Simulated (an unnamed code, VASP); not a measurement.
## MgSe5: VASP beside the unnamed code

```
CELL_PARAMETERS angstrom
4.53166 0.00000 0.00000
-2.26583 3.92453 0.00000
0.00000 0.00000 9.54333
ATOMIC_POSITIONS crystal
Mg 0.00000 0.00000 0.50000
Se 0.33333 0.66667 0.00000
Se 0.66667 0.33333 0.00000
Se 0.00000 0.00000 0.00000
Se 0.00000 0.00000 0.70137
Se 0.00000 0.00000 0.29863
```

Alike in both runs: task relaxation of cell and atoms; functional PBE; k mesh 6 × 6 × 2; occupations gaussian, width 0.1 eV; no spin polarisation.

|  | VASP | unnamed code |
| --- | --- | --- |
| version | VASP 6.6.1 | unnamed code |
| potentials or method | VASP PAW PBE potentials, release 64 (Mg, Se), cutoff 600 eV | scalar-relativistic, plane waves, PAW |
| valence electrons in the cell | 32 | 90 |

The unnamed code gave:

```
gap on the k mesh at the Fermi level, each at its own relaxed structure (eV) : none
relaxed volume (Å³/atom)                                                     : 34.73
relaxed length of the cell vector where the two differ most in proportion (Å)              : 4.954
```

Estimate VASP's values.

gap on the k mesh at the Fermi level, each at its own relaxed structure (eV): none; relaxed volume (Å³/atom): 34.89; relaxed length of the cell vector where the two differ most in proportion (Å): 4.965.

A gap of «none» marks a metal or a gap that the smearing closes. VASP's potentials hold 32 valence electrons a cell and the unnamed code's 90, so a difference there can come from the potentials and not from the codes.

Noted on VASP's run: the volume moved by over 15 %.

Cost of the runs:

- unnamed code: 94 s of wall time on 1 thread of an Intel Xeon at 2.7 GHz, started by `dft run input.yaml --threads 1 --pin off --max-ram 2560MiB --backend cpu --events-out ev --progress --plain --runs-dir out`.

Each run was timed once on a host shared with other jobs, which can slow it. The unnamed code's time covers its whole relaxation, of 7 steps. The unnamed code was a development build.
